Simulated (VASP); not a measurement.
# SiC: single point with PBE

SiC:

```
Si C
1.0
     3.07600    0.00000    0.00000
    -1.53800    2.66389    0.00000
     0.00000    0.00000    5.04800
Si C
2 2
Cartesian
  1.5380 0.8880 2.5240
  0.0000 1.7759 0.0000
  1.5380 0.8880 4.4675
  0.0000 1.7759 1.9435
```

- Program: VASP 6.6.1
- Task: single point
- Functional: PBE
- Potentials or basis: VASP PAW PBE potentials, release 64 (Si, C)
- Cutoff: 600 eV
- k mesh: 6 × 6 × 4
- Occupations: gaussian, width 0.01 eV
- Spin: no spin polarisation
- Dipole correction: no
- Further INCAR settings: ALGO = Normal; EDIFF = 1e-06; NBANDS = 16

```
Pressure               : 3.5 GPa
Largest force          : 0.745 eV/Å
Band gap on the k mesh : 2.32 eV (least direct gap 4.07 eV)
```

Forces on the atoms (eV/Å):
```
Si   0.000  0.000  0.745
Si   0.000  0.000  0.745
C    0.000  0.000 -0.745
C    0.000  0.000 -0.745
```

Stress tensor (GPa, compression positive):
```
5.16 0.00 0.00
0.00 5.16 0.00
0.00 0.00 0.18
```

Levels at points of the mesh, in eV from the valence-band top:
| k point | band 5 | band 6 | band 7 | band 8 | band 9 | band 10 | band 11 | band 12 |
| --- | --- | --- | --- | --- | --- | --- | --- | --- |
| (0.00, 0.00, 0.00) | -1.56 | -0.28 | -0.28 | 0.00 | 4.62 | 6.02 | 6.50 | 6.50 |
| (0.50, 0.00, 0.00) | -5.43 | -3.54 | -3.26 | -1.49 | 2.59 | 4.19 | 6.74 | 7.20 |
| (0.00, 0.00, 0.50) | -0.97 | -0.97 | -0.97 | -0.97 | 5.71 | 5.71 | 7.17 | 7.17 |
| (0.50, 0.00, 0.50) | -2.69 | -2.69 | -2.34 | -2.34 | 3.16 | 3.16 | 4.99 | 4.99 |

Wall time 21 s on 1 thread of Intel(R) Xeon(R) Processor (Emerald Rapids), on a shared host, peak memory 0.17 GiB.

Caveat: the cell stands under pressure. A k mesh can miss the band edges.
